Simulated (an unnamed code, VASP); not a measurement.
Al2Cu in VASP and in the unnamed code

File INCAR:

```
SYSTEM = Al2Cu
ALGO = Fast ; EDIFF = 1E-6
ENCUT = 520 ; GGA = PE
ISIF = 2 ; ISMEAR = 0
LASPH = .TRUE. ; LCHARG = .FALSE.
LREAL = .FALSE. ; LWAVE = .FALSE.
NBANDS = 26 ; NELM = 60
PREC = Accurate ; SIGMA = 0.15
```

File KPOINTS:

```
k-points
0
G
  10 10 10
  0 0 0
```

File POSCAR:

```
Al2Cu
1.0
   -3.0564000000      3.0564000000      2.4168500000
    3.0564000000     -3.0564000000      2.4168500000
    3.0564000000      3.0564000000     -2.4168500000
Al Cu
4 2
Direct
    0.1587211657      0.6587211657      0.8174423314
    0.6587211657      0.8412788343      0.5000000000
    0.8412788343      0.3412788343      0.1825576686
    0.3412788343      0.1587211657      0.5000000000
    0.7500000000      0.7500000000      0.0000000000
    0.2500000000      0.2500000000      0.0000000000
```

Input for the unnamed code:

```yaml
crystal:
  lattice:
    - [-3.0564, 3.0564, 2.41685]
    - [3.0564, -3.0564, 2.41685]
    - [3.0564, 3.0564, -2.41685]
  atoms:
    - { symbol: Al, position: [0.1587211657, 0.6587211657, 0.8174423314] }
    - { symbol: Al, position: [0.6587211657, 0.8412788343, 0.5] }
    - { symbol: Al, position: [0.8412788343, 0.3412788343, 0.1825576686] }
    - { symbol: Al, position: [0.3412788343, 0.1587211657, 0.5] }
    - { symbol: Cu, position: [0.75, 0.75, 0.0] }
    - { symbol: Cu, position: [0.25, 0.25, 0.0] }
basis:
  ecutwfc: 520.0
kpoints:
  mp_grid: { grid: [10, 10, 10] }
hamiltonian:
  xc: pbe
  pseudopotentials: { kind: paw, paw: { folder: soft_1 } }
scf:
  occupations: { method: gaussian, width: 0.15 }
output:
  forces: true
  stress: true
  eigenvalues: true
  write_density: true
  write_potential: true
  elf: true
  volumetric_format: npy
```

Alike in both runs: task single point; functional PBE; k mesh 10 × 10 × 10; occupations gaussian, width 0.15 eV; no spin polarisation.

|  | VASP | unnamed code |
| --- | --- | --- |
| version | VASP 6.6.1 | unnamed code |
| potentials or method | VASP PAW PBE potentials, release 64 (Al, Cu) | scalar-relativistic, plane waves, PAW |
| plane-wave cutoff (eV) | 520 | 520 |
| valence electrons in the cell | 34 | 50 |

|  | VASP | unnamed code | unnamed code less VASP |
| --- | --- | --- | --- |
| gap on the k mesh at the Fermi level (eV) | none | none | - |
| pressure (GPa) | -0.7 | -0.9 | -0.18 |
| traceless stress, the component that is largest in VASP (GPa) | 1.73 | 1.71 | -0.019 |
| rms of the force components (eV/Å) | 0.025 | 0.024 | -0.0016 |

Atom by atom the forces differ by 0.002 eV/Å (rms over components). A gap of «none» marks a metal or a gap that the smearing closes. The functional is the same, so the differences come from potentials, cutoffs and numerics. VASP's potentials hold 34 valence electrons a cell and the unnamed code's 50, so a difference there can come from the potentials and not from the codes.

Run times:

- unnamed code: 4.4 s of wall time on 4 threads of an Intel Xeon 6975P-C (Granite Rapids), started by `dft run input.yaml --threads 4 --pin off --max-ram 8192MiB --backend cpu --events-out ev --progress --plain --runs-dir out`.

Each time is that of a single run on a host shared with other jobs, which can slow it. A run may also have computed things that aren't shown. The unnamed code was a development build. These times show the scale of the cost.
